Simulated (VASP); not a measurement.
# As in VASP: settings compared

Aim: see how the results for As move with the level of theory and the settings. Levels: PBEsol, PBE. Tasks: single point.

Everything below comes from runs of VASP 6.6.1. Logs are shortened: lines on timing, memory, paths and dates and some standing lists are left out, and cuts for length are marked.

## 1. The cell of the first run

Symmetry: P-3m1, No. 164, trigonal system. The conventional cell has a = 3.611 Å, b = 3.611 Å, c = 5.381 Å, α = 90.00°, β = 90.00°, γ = 120.00°. As (site symmetry 3m) has 3 As at 2.51 Å within 3.3 Å.

## 2. Single point, PBEsol

INCAR reads:

```
ALGO     = Normal         # electronic algorithm
EDIFF    = 1E-6           # SCF threshold, eV
ENCUT    = 500            # plane-wave cutoff, eV
GGA      = PS             # functional
GGA_COMPAT= F            
ISIF     = 2              # what is computed and relaxed
ISMEAR   = 0              # smearing method
LASPH    = T              # aspherical terms in the spheres
LCHARG   = T              # write CHGCAR
LELF     = T              # ELF
LREAL    = F              # projectors in reciprocal space
LVHAR    = T            
LWAVE    = F              # write WAVECAR
NBANDS   = 12             # bands
NELM     = 120            # most SCF steps
PREC     = Accurate       # precision mode
SIGMA    = 0.02           # smearing width, eV
```

KPOINTS reads:

```
k-points
0
Gamma
  12 12 6
```

POSCAR reads:

```
As
1.0
    3.6112321207      0.0000000000      0.0000000000
   -1.8056160604      3.1274187555      0.0000000000
    0.0000000000      0.0000000000      5.3805209241
As
2
Direct
    0.3333333333      0.6666666667      0.8709216537
    0.6666666667      0.3333333333      0.1290783463
```

Potentials or basis: VASP PAW PBE potentials, release 64 (As).

Run with:

```
cat potpaw_PBE.64/As/POTCAR > POTCAR
mpirun -np 1 vasp_std > vasp.out
```

OUTCAR:

```text
EDIFF = 1E-6
   ENCUT = 500
   GGA = PS
   ISIF = 2
   ISMEAR = 0
   LASPH = T
   LREAL = F
   NELM = 120
   PREC = Accurate

 ion  position               nearest neighbor table
   1  0.333  0.667  0.871-   2 2.51   2 2.51   2 2.51
   2  0.667  0.333  0.129-   1 2.51   1 2.51   1 2.51

  LATTYP: Found a hexagonal cell.
 ALAT       =     3.6112321207
 C/A-ratio  =     1.4899404813

  Lattice vectors:

 A1 = (   3.6112321207,   0.0000000000,   0.0000000000)
 A2 = (  -1.8056160604,   3.1274187555,   0.0000000000)
 A3 = (   0.0000000000,   0.0000000000,   5.3805209241)

Analysis of symmetry for initial positions (statically):
=====================================================================
 Subroutine PRICEL returns:
 Original cell was already a primitive cell.

 Routine SETGRP: Setting up the symmetry group for a
 hexagonal supercell.

 Subroutine GETGRP returns: Found 12 space group operations
 (whereof 12 operations were pure point group operations)
 out of a pool of 24 trial point group operations.

The static configuration has the point symmetry D_3d.

Analysis of symmetry for dynamics (positions and initial velocities):
=====================================================================
 Subroutine PRICEL returns:
 Original cell was already a primitive cell.

 Routine SETGRP: Setting up the symmetry group for a
 hexagonal supercell.

 Subroutine GETGRP returns: Found 12 space group operations
 (whereof 12 operations were pure point group operations)
 out of a pool of 24 trial point group operations.

The dynamic configuration has the point symmetry D_3d.

 Subroutine INISYM returns: Found 12 space group operations
 (whereof 12 operations are pure point group operations),
 and found     1 'primitive' translations

----------------------------------------------------------------------------------------

                                     Primitive cell

  volume of cell :      60.7667

  direct lattice vectors                    reciprocal lattice vectors
     3.611232121  0.000000000  0.000000000     0.276913797  0.159876256  0.000000000
    -1.805616060  3.127418755  0.000000000     0.000000000  0.319752511  0.000000000
     0.000000000  0.000000000  5.380520924     0.000000000  0.000000000  0.185855610

  length of vectors
     3.611232121  3.611232121  5.380520924     0.319752511  0.319752511  0.185855610

  position of ions in fractional coordinates (direct lattice)
     0.333333333  0.666666667  0.870921654
     0.666666667  0.333333333  0.129078346

  ion indices of the primitive-cell ions
   primitive index   ion index
                 1           1
                 2           2

----------------------------------------------------------------------------------------

 KPOINTS: k-points

Automatic generation of k-mesh.
 Grid dimensions read from file:
 generate k-points for:   12   12    6

 Generating k-lattice:

  Cartesian coordinates                     Fractional coordinates (reciprocal lattice)
     0.023076150  0.013323021  0.000000000     0.083333333  0.000000000  0.000000000
     0.000000000  0.026646043  0.000000000     0.000000000  0.083333333  0.000000000
     0.000000000  0.000000000  0.030975935     0.000000000  0.000000000  0.166666667

  Length of vectors
     0.026646043  0.026646043  0.030975935

  Shift w.r.t. Gamma in fractional coordinates (k-lattice)
     0.000000000  0.000000000  0.000000000

 Subroutine IBZKPT returns following result:
 ===========================================

 Found    100 irreducible k-points:

 Following reciprocal coordinates:
            Coordinates               Weight
  0.000000  0.000000  0.000000      1.000000
  0.083333  0.000000  0.000000      6.000000
  0.166667  0.000000  0.000000      6.000000
  0.250000  0.000000  0.000000      6.000000
  0.333333  0.000000  0.000000      6.000000
  0.416667  0.000000  0.000000      6.000000
[... 16 lines left out ...]
  0.166667  0.000000  0.166667      6.000000
  0.000000  0.166667  0.166667      6.000000
 [... further k-points ...]
   k-points           NKPTS =    100   k-points in BZ     NKDIM =    100   number of bands    NBANDS=     12
   number of dos      NEDOS =    301   number of ions     NIONS =      2
   total plane-waves  NPLWV =  31360
   dimension x,y,z NGX =    28 NGY =   28 NGZ =   40
   dimension x,y,z NGXF=    56 NGYF=   56 NGZF=   80
   ions per type =               2
   NGX,Y,Z   is equivalent  to a cutoff of  12.89, 12.89, 12.36 a.u.
   NGXF,Y,Z  is equivalent  to a cutoff of  25.78, 25.78, 24.72 a.u.
 SYSTEM =  unknown system
   PREC   = accura    normal or accurate (medium, high low for compatibility)
   ISTART =      0    job   : 0-new  1-cont  2-samecut
   ICHARG =      2    charge: 1-file 2-atom 10-const
   ISPIN  =      1    spin polarized calculation?
   LNONCOLLINEAR =      F non collinear calculations
   LSORBIT =      F    spin-orbit coupling
   LASPH  =      T    aspherical Exc in radial PAW
   ENCUT  =  500.0 eV  36.75 Ry    6.06 a.u.   6.58  6.58  9.81*2*pi/ulx,y,z
   NELM   =    120;   NELMIN=  2; NELMDL= -5     # of ELM steps
   EDIFF  = 0.1E-05   stopping-criterion for ELM
   LREAL  =      F    real-space projection
   EDIFFG = 0.1E-04   stopping-criterion for IOM
   NSW    =      0    number of steps for IOM
   IBRION =     -1    ionic relax: 0-MD 1-quasi-New 2-CG
   NFREE  =      0    steps in history (QN), initial steepest desc. (CG)
   ISIF   =      2    stress and relaxation
   ISYM   =      2    0-nonsym 1-usesym 2-fastsym
   POTIM  = 0.5000    time-step for ionic-motion
   TEBEG  =    0.0;   TEEND  =   0.0 temperature during run
   PSTRESS=    0.0 pullay stress
   NELECT =      10.0000    total number of electrons
   NUPDOWN=      -1.0000    fix difference up-down
   EMIN   =  10.00;   EMAX   =-10.00  energy-range for DOS
   EFERMI =   0.00;   METHOD = LEGACY
   ISMEAR =     0;   SIGMA  =   0.02  broadening in eV -4-tet -1-fermi 0-gaus
   EFERMI_NEDOS =   21; number of points for ismear=-14 and -15
   IALGO  =     38    algorithm
   IMIX   =      4    mixing-type and parameters
     AMIX     =   0.40;   BMIX     =  1.00
     AMIX_MAG =   1.60;   BMIX_MAG =  1.00
  volume/ion in A,a.u.               =      30.38       205.04
  Fermi-wavevector in a.u.,A,eV,Ry     =   0.897125  1.695320 10.950419  0.804833
  Thomas-Fermi vector in A             =   2.019670
   LORBIT       =      0    0 simple, 1 ext, 2 COOP (PROOUT), +10 PAW based schemes
   GGA     = PS    functional components
   LHFCALC =     F    Hartree Fock is set to
   AEXX    =    0.0000 exact exchange contribution
   IVDW    =     0    specifies the selected vdW correction
   LEPSILON=     F    determine dielectric tensor
   LRPA    =     F    only Hartree local field effects (RPA)
 non-spin polarized calculation
 Gauss-broadening in eV      SIGMA  =   0.02
  energy-cutoff  :      500.00
  volume of cell :       60.77
 maximum number of plane-waves:      1580
 NGX is ok and might be reduce to    28

 number of electron      10.0000000 magnetization

 number of electron       9.9999999 magnetization

 Free energy of the ion-electron system (eV)
  ---------------------------------------------------
  ext. energy  EPLUGINS =         0.00000000
  ---------------------------------------------------
  free energy    TOTEN  =       -10.02778064 eV

  energy without entropy =      -10.02778064  energy(sigma->0) =      -10.02778064

 E-fermi :   2.0349     XC(G=0):  -8.2773

 val. band max:        1.9375489627   @ k =   0.0000   0.0000   0.5000
 cond. band min:       2.6013052657   @ k =   0.3333   0.0000   0.1667
 fundamental gap:      0.6637563030
 Fermi energy:         2.0349488187

 k-point     1 :       0.0000    0.0000    0.0000
  band No.  band energies     occupation
      1     -12.0371      2.00000
      2      -5.4733      2.00000
      3       0.1620      2.00000
      4       1.4225      2.00000
      5       1.4225      2.00000
      6       3.6832      0.00000
      7       4.9408      0.00000
      8       4.9408      0.00000
      9       9.3230      0.00000
     10      11.1320      0.00000
     11      11.7258      0.00000
     12      11.7258      0.00000

 k-point     2 :       0.0833    0.0000    0.0000
  band No.  band energies     occupation
      1     -11.9452      2.00000
      2      -5.4730      2.00000
      3       0.2289      2.00000
      4       0.5892      2.00000
      5       1.2148      2.00000
      6       4.2078      0.00000
      7       4.8982      0.00000
      8       5.1649      0.00000
      9       9.4074      0.00000
     10      10.5848      0.00000
     11      11.6444      0.00000
     12      11.7168      0.00000

 k-point     3 :       0.1667    0.0000    0.0000
  band No.  band energies     occupation
      1     -11.6721      2.00000
      2      -5.5248      2.00000
      3      -0.6727      2.00000
      4       0.4092      2.00000
      5       0.7554      2.00000
      6       3.6877      0.00000
      7       5.6188      0.00000
      8       5.7923      0.00000
      9       8.9371      0.00000
     10      10.4313      0.00000
     11      11.3174      0.00000
     12      11.7002      0.00000
[... 286 lines left out ...]
 k-point    23 :       0.1667    0.0000    0.1667
  band No.  band energies     occupation
      1     -11.6603      2.00000
      2      -5.6143      2.00000
      3      -0.7561      2.00000
      4       0.7633      2.00000
      5       0.7938      2.00000
      6       3.5544      0.00000
      7       5.6073      0.00000
      8       5.9228      0.00000
      9       8.5313      0.00000
     10      10.5638      0.00000
     11      11.5022      0.00000
     12      11.5064      0.00000

 k-point    24 :       0.0000    0.1667    0.1667
  band No.  band energies     occupation
      1     -11.6603      2.00000
      2      -5.6124      2.00000
      3      -0.7745      2.00000
      4       0.7667      2.00000
      5       0.7685      2.00000
      6       3.8285      0.00000
      7       5.5312      0.00000
      8       5.5799      0.00000
      9       9.0133      0.00000
     10      10.0288      0.00000
     11      11.2346      0.00000
     12      11.6266      0.00000

 [... further k-points ...]
[... 5 lines left out ...]
  --------------------------------------------------------------------------------------
  -------------------------------------------------------------------------------------
  Total       -0.7626381     -0.7626381     -0.3562114      0.0000000      0.0000000     -0.0000000
  in kB      -20.1077415    -20.1077415     -9.3918817      0.0000000      0.0000000     -0.0000000
  external PRESSURE =     -16.5357882 kB  Pullay stress =       0.0000000 kB

 VOLUME and BASIS-vectors are now :
 -----------------------------------------------------------------------------
  energy-cutoff  :      500.00
  volume of cell :       60.77
      direct lattice vectors                 reciprocal lattice vectors
     3.611232121  0.000000000  0.000000000     0.276913797  0.159876256  0.000000000
    -1.805616060  3.127418755  0.000000000     0.000000000  0.319752511  0.000000000
     0.000000000  0.000000000  5.380520924     0.000000000  0.000000000  0.185855610

 POSITION                                       TOTAL-FORCE (eV/Angst)
 -----------------------------------------------------------------------------------
     -0.00000      2.08495      4.68601         0.000000     -0.000000      0.088231
      1.80562      1.04247      0.69451        -0.000000      0.000000     -0.088231
 -----------------------------------------------------------------------------------
    total drift:                                0.000000     -0.000000      0.000000

  FREE ENERGIE OF THE ION-ELECTRON SYSTEM (eV)
  ---------------------------------------------------
  free  energy   TOTEN  =       -10.0277806430 eV

  energy  without entropy=      -10.0277806430  energy(sigma->0) =      -10.02778064
```

It took 42 s on 1 thread of Intel Xeon 8481C, shared host; peak memory 0.21 GiB.

Results:

```yaml
Free_energy: -10.0278 eV
Pressure: -1.7 GPa
Largest_force: 0.088 eV/Å
Band_gap_on_the_k_mesh: 0.66 eV (least direct gap 1.06 eV)
```

Forces on the atoms (eV/Å):
```
As   0.000  0.000  0.088
As   0.000  0.000 -0.088
```

Caveat: the PAW data sets were made with another functional, which shifts forces and pressure a little; this functional lacks dispersion, which binds layers or chains, so the pressure and a relaxed spacing across them are unreliable. A k mesh can miss the band edges.

## 3. Single point, PBE

INCAR reads:

```
SYSTEM = As
PREC     = Accurate       ! precision mode
ENCUT    = 500            ! plane-wave cutoff, eV
EDIFF    = 1E-6           ! SCF threshold, eV
ISMEAR   = 0              ! smearing method
SIGMA    = 0.1            ! smearing width, eV
LREAL    = .FALSE.        ! projectors in reciprocal space
LASPH    = .TRUE.         ! aspherical terms in the spheres
NELM     = 120            ! most SCF steps
ALGO     = Normal         ! electronic algorithm
ISIF     = 2              ! what is computed and relaxed
LWAVE    = .FALSE.        ! write WAVECAR
LCHARG   = .FALSE.        ! write CHGCAR
GGA      = PE             ! functional
NBANDS   = 30             ! bands
GGA_COMPAT= .FALSE.
```

KPOINTS reads:

```
Automatic mesh
0
G
  4 2 2
  0 0 0
```

POSCAR reads:

```
As
1.0
    1.8056160604     -3.1274187555      0.0000000000
   -5.4168481810     -3.1274187555      0.0000000000
    0.0000000000      0.0000000000    -10.7610418482
As
8
Direct
    0.5000000000      0.8333333333      0.5645391732
    0.5000000000      0.8333333333      0.0645391732
    0.0000000000      0.3333333333      0.5645391732
    0.0000000000      0.3333333333      0.0645391732
    0.0000000000      0.6666666667      0.9354608268
    0.0000000000      0.6666666667      0.4354608268
    0.5000000000      0.1666666667      0.9354608268
    0.5000000000      0.1666666667      0.4354608268
```

Potentials or basis: VASP PAW PBE potentials, release 64 (As).

Run with:

```
cat potpaw_PBE.64/As/POTCAR > POTCAR
mpirun -np 1 vasp_std > vasp.out
```

It took 2.3 min on 1 thread of Intel Xeon (Emerald Rapids), shared host; peak memory 0.32 GiB.

Results (log left out):

| Item | Value |
| --- | --- |
| Free energy | -37.0956 eV |
| Pressure | 0.5 GPa |
| Largest force | 0.111 eV/Å |
| Band gap on the k mesh | 1.01 eV |

Forces on the atoms (eV/Å):
```
As  -0.019 -0.011 -0.109
As  -0.019 -0.011 -0.109
As  -0.019 -0.011 -0.109
As  -0.019 -0.011 -0.109
As   0.019  0.011  0.109
As   0.019  0.011  0.109
As   0.019  0.011  0.109
As   0.019  0.011  0.109
```

Stress tensor (GPa, compression positive):
```
 0.15 -0.73  0.07
-0.73  0.99  0.04
 0.07  0.04  0.33
```

Levels at points of the mesh, in eV from the valence-band top:
```tsv
k point	band 17	band 18	band 19	band 20	band 21	band 22	band 23	band 24
(0.00, 0.00, 0.00)	-0.51	-0.48	-0.48	0.00	1.14	1.38	1.55	1.81
(0.50, 0.00, 0.00)	-1.60	-1.60	-1.46	-1.46	1.88	1.88	2.43	2.43
(0.00, 0.50, 0.00)	-1.31	-1.31	-0.51	-0.51	1.15	1.15	1.56	1.56
(0.50, 0.50, 0.00)	-2.20	-2.20	-1.84	-1.84	1.38	1.38	1.55	1.55
(0.00, 0.00, 0.50)	-0.50	-0.50	-0.50	-0.50	1.40	1.40	1.63	1.63
(0.50, 0.00, 0.50)	-1.51	-1.51	-1.51	-1.51	2.16	2.16	2.16	2.16
(0.00, 0.50, 0.50)	-0.89	-0.89	-0.77	-0.77	1.01	1.01	1.57	1.57
(0.50, 0.50, 0.50)	-2.02	-2.02	-2.02	-2.02	1.40	1.40	1.40	1.40
```

Caveat: the k points lie up to 0.50 Å⁻¹ apart; this functional lacks dispersion, which binds layers or chains, so the pressure and a relaxed spacing across them are unreliable. A k mesh can miss the band edges.

## 4. Single point, PBE

INCAR reads:

```
SYSTEM = As
PREC = Accurate ; ENCUT = 500
EDIFF = 1E-6 ; ISMEAR = 0
SIGMA = 0.1 ; LREAL = .FALSE.
LASPH = .TRUE. ; NELM = 120
ALGO = Normal ; ISIF = 2
LWAVE = .FALSE. ; LCHARG = .FALSE.
GGA = PE ; NBANDS = 30
GGA_COMPAT = .FALSE.
```

KPOINTS reads:

```
regular mesh
0
G
  4 2 2
  0 0 0
```

POSCAR reads:

```
As
1.0
    1.8286228681     -3.1689347563      0.0236027182
   -5.3824546883     -3.1086653301     -0.0198394030
   -0.0607497789      0.0397608516    -10.3749844584
As
8
Direct
    0.5031398383      0.8318405824      0.5667064591
    0.5016242140      0.8323799802      0.0669041081
    0.0032781393      0.3319040477      0.5667952637
    0.0014007128      0.3322876216      0.0669058768
   -0.0030385688      0.6681228505      0.9332865064
   -0.0015049393      0.6676056336      0.4330282028
    0.4965910273      0.1681440998      0.9332664778
    0.4985095763      0.1677151843      0.4331071054
```

Run with:

```
cat potpaw_PBE.64/As/POTCAR > POTCAR
mpirun -np 1 vasp_std > vasp.out
```

Run time: 71 s. Hardware: 1 thread of Intel Xeon (Emerald Rapids), shared host; peak memory 0.32 GiB.

The run converged. Its results:

* Free energy: -37.1137 eV
* Pressure: 0.3 GPa
* Largest force: 0.094 eV/Å
* Band gap on the k mesh: 0.65 eV

Forces on the atoms (eV/Å):
```
As   0.005 -0.002 -0.086
As   0.006  0.000 -0.093
As   0.003  0.001 -0.086
As   0.002  0.000 -0.093
As  -0.005  0.002  0.092
As  -0.006  0.001  0.085
As  -0.002 -0.002  0.094
As  -0.004  0.000  0.087
```

Levels at points of the mesh, in eV from the valence-band top:
```csv
k point,band 16,band 17,band 18,band 19,band 20,band 21,band 22,band 23,band 24,band 25
"(0.00, 0.00, 0.00)",-0.85,-0.80,-0.70,-0.66,0.00,0.82,1.03,1.17,1.55,1.96
"(0.50, 0.00, 0.00)",-3.26,-1.88,-1.87,-1.66,-1.66,1.58,1.58,2.14,2.14,2.37
"(0.00, 0.50, 0.00)",-1.96,-1.58,-1.58,-0.67,-0.67,0.82,0.82,1.30,1.30,3.48
"(0.50, 0.50, 0.00)",-2.53,-2.46,-2.44,-2.03,-1.98,1.14,1.19,1.38,1.41,1.85
"(0.00, 0.00, 0.50)",-1.23,-0.82,-0.82,-0.68,-0.68,1.01,1.01,1.39,1.39,2.69
"(0.50, 0.00, 0.50)",-3.60,-1.76,-1.76,-1.71,-1.71,1.91,1.91,1.94,1.94,2.82
"(0.00, 0.50, 0.50)",-1.99,-1.07,-1.07,-0.93,-0.93,0.65,0.65,1.31,1.31,3.31
"(0.50, 0.50, 0.50)",-2.53,-2.25,-2.24,-2.24,-2.24,1.18,1.18,1.20,1.20,2.67
```

Caveat: the k points lie up to 0.51 Å⁻¹ apart. A k mesh can miss the band edges.

[end of part 1 of 2]

The gap in the log of VASP goes by the Fermi energy; the results here count the filled bands.